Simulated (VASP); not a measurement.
Input of a VASP 6.6.1 run:

INCAR

```
SYSTEM = Ti3SiPd2
ALGO     = Normal         ! electronic algorithm
EDIFF    = 1E-6           ! SCF threshold, eV
ENCUT    = 500            ! plane-wave cutoff, eV
GGA      = PE             ! functional
GGA_COMPAT= .FALSE.      
ISIF     = 2              ! what is computed and relaxed
ISMEAR   = 0              ! smearing method
LASPH    = .TRUE.         ! aspherical terms in the spheres
LCHARG   = .TRUE.         ! write CHGCAR
LELF     = .TRUE.         ! ELF
LREAL    = .FALSE.        ! projectors in reciprocal space
LVHAR    = .TRUE.       
LWAVE    = .FALSE.        ! write WAVECAR
NBANDS   = 39             ! bands
NELM     = 120            ! most SCF steps
PREC     = Accurate       ! precision mode
SIGMA    = 0.2            ! smearing width, eV
```

File KPOINTS:

```
k-points
0
G
  4 4 4
  0 0 0
```

The input POSCAR:

```
Ti3SiPd2
1.0
    2.5416307582      1.4674112042      4.1918436810
   -2.5416307582      1.4674112042      4.1918436810
    0.0000000000     -2.9348224031      4.1918436828
Ti Si Pd
3 1 2
Direct
    0.5000000000      0.0000000000      0.5000000000
    0.5000000000      0.5000000000      0.0000000000
    0.0000000000      0.5000000000      0.5000000000
    0.5000000000      0.5000000000      0.5000000000
    0.8820359348      0.8820359348      0.8820359348
    0.1179640652      0.1179640652      0.1179640652
```

Potentials or basis: VASP PAW PBE potentials, release 64 (Ti_sv, Si, Pd).

Run with:

```sh
$ cat potpaw_PBE.64/Ti_sv/POTCAR potpaw_PBE.64/Si/POTCAR potpaw_PBE.64/Pd/POTCAR > POTCAR
$ mpirun -np 1 vasp_std > vasp.out
```

(1) Estimate the band gap on the k mesh.

(2) What does it give for the pressure?

(3) Estimate the largest force.

## Answers

(1) zero (bands 30 and 31 overlap by 0.74 eV).

(2) 0.1 GPa.

(3) 0.016 eV/Å.

Caveat: the k points lie up to 0.38 Å⁻¹ apart, too coarse for converged energies and pressures of a metal.

Timing: the PBE single point behind this (6 atoms in its input) took 63 s of wall time on one MPI rank of Intel Xeon 8481C. The host was shared, so the time is rough.
